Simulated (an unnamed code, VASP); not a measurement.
# Nb3C in VASP and in the unnamed code

The input INCAR:

```
SYSTEM = Nb3C
PREC = Accurate ; ENCUT = 600
EDIFF = 1E-6 ; ISMEAR = 0
SIGMA = 0.1 ; LREAL = .FALSE.
LASPH = .TRUE. ; NELM = 60
ALGO = Fast ; ISIF = 3
LWAVE = .FALSE. ; LCHARG = .FALSE.
GGA = PE ; IBRION = 2
NSW = 100 ; EDIFFG = -0.01
```

The input KPOINTS:

```
regular mesh
0
G
  12 12 8
  0 0 0
```

Contents of POSCAR:

```
Nb3C
1.0
    5.3474818012      0.0000000000      0.0000000000
   -2.6737409006      4.6310550861      0.0000000000
    0.0000000000      0.0000000000      4.7556375826
Nb C
6 2
Direct
    0.3361052335      0.1680526167      0.7500000000
    0.8319473833      0.6638947665      0.7500000000
    0.1680526167      0.8319473833      0.2500000000
    0.6638947665      0.8319473833      0.2500000000
    0.1680526167      0.3361052335      0.2500000000
    0.8319473833      0.1680526167      0.7500000000
    0.6666666667      0.3333333333      0.2500000000
    0.3333333333      0.6666666667      0.7500000000
```

Input for the unnamed code:

```yaml
crystal:
  lattice:
    - [5.3474818012, 0.0, 0.0]
    - [-2.6737409006, 4.6310550861, 0.0]
    - [0.0, 0.0, 4.7556375826]
  atoms:
    - { symbol: Nb, position: [0.3361052335, 0.1680526167, 0.75] }
    - { symbol: Nb, position: [0.8319473833, 0.6638947665, 0.75] }
    - { symbol: Nb, position: [0.1680526167, 0.8319473833, 0.25] }
    - { symbol: Nb, position: [0.6638947665, 0.8319473833, 0.25] }
    - { symbol: Nb, position: [0.1680526167, 0.3361052335, 0.25] }
    - { symbol: Nb, position: [0.8319473833, 0.1680526167, 0.75] }
    - { symbol: C, position: [0.6666666667, 0.3333333333, 0.25] }
    - { symbol: C, position: [0.3333333333, 0.6666666667, 0.75] }
basis:
  ecutwfc: 420
kpoints:
  mp_grid: { grid: [12, 12, 8] }
hamiltonian:
  xc: pbe
scf:
  occupations: { method: gaussian, width: 0.1 }
output:
  forces: true
  stress: true
  eigenvalues: true
relax:
  adjacent_minimum: "off"
  f_tol: 0.01
  max_steps: 80
  cell: { stress_tol: 0.05 }
```

Change from the starting cell: species swapped into the Pm3Al type (P6_3/mmc, No. 194).

Alike in both runs: task relaxation of cell and atoms; functional PBE; k mesh 12 × 12 × 8; occupations gaussian, width 0.1 eV; no spin polarisation.

```csv
,VASP,unnamed code
version,VASP 6.6.1,unnamed code
potentials or method,"VASP PAW PBE potentials, release 64 (Nb_sv, C)","scalar-relativistic, plane waves, PAW"
plane-wave cutoff (eV),600,420
valence electrons in the cell,86,86
```

```csv
,VASP,unnamed code,unnamed code less VASP
"gap on the k mesh at the Fermi level, each at its own relaxed structure (eV)",none,none,-
relaxed volume (Å³/atom),14.71,14.72,+0.018
relaxed length of the cell vector where the two differ most in proportion (Å),4.738,4.741,+0.0038
```

A gap of «none» marks a metal or a gap that the smearing closes.

Run times:

|  | VASP | unnamed code |
| --- | --- | --- |
| wall time | not given | 139 s |
| run on | 1 core | 1 thread |
| processor | virtual AMD Turin | Arm Neoverse V1 |
| launch command | `mpirun -np 1 vasp_std > vasp.out` | `dft run input.yaml --threads 1 --pin off --max-ram 2560MiB --backend cpu --events-out ev --progress --plain --runs-dir out` |

Each time is that of a single run on a host shared with other jobs, which can slow it. The unnamed code's time covers its whole relaxation, of 4 steps. The unnamed code was a development build. These times show the scale of the cost.
